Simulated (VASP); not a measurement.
Input of a VASP 6.6.1 run:

The input INCAR:

```
PREC = Accurate
ENCUT = 520
EDIFF = 1E-8
ISMEAR = -1
SIGMA = 0.08
LREAL = F
LASPH = T
NELM = 60
ALGO = Normal
ISIF = 2
LWAVE = F
LCHARG = F
GGA = PE
LEFG = T
NBANDS = 12
```

File KPOINTS:

```
Automatic mesh
0
Gamma
  13 13 13
```

The input POSCAR:

```
N
1.0
    0.0000000000      2.0920680360      2.0920680360
    2.0920680360      0.0000000000      2.0920680360
    2.0920680360      2.0920680360      0.0000000000
N
2
Direct
    0.0000000000      0.0000000000      0.0000000000
    0.2500000000      0.2500000000      0.2500000000
```

Potentials or basis: VASP PAW PBE potentials, release 64 (N).

The run is started by

```sh
$ cat potpaw_PBE.64/N/POTCAR > POTCAR
$ mpirun -np 1 vasp_std > vasp.out
```

(1) Estimate the band gap on the k mesh.

(2) Estimate the pressure.

## Answers

(1) zero (bands 5 and 6 overlap by 1.30 eV).

(2) 0.0 GPa.

Run time: the VASP run behind this (2 atoms in its input) took 22 s of wall time on one MPI rank of Intel Xeon Platinum 8375C (Ice Lake). The host was shared, so the time is rough.
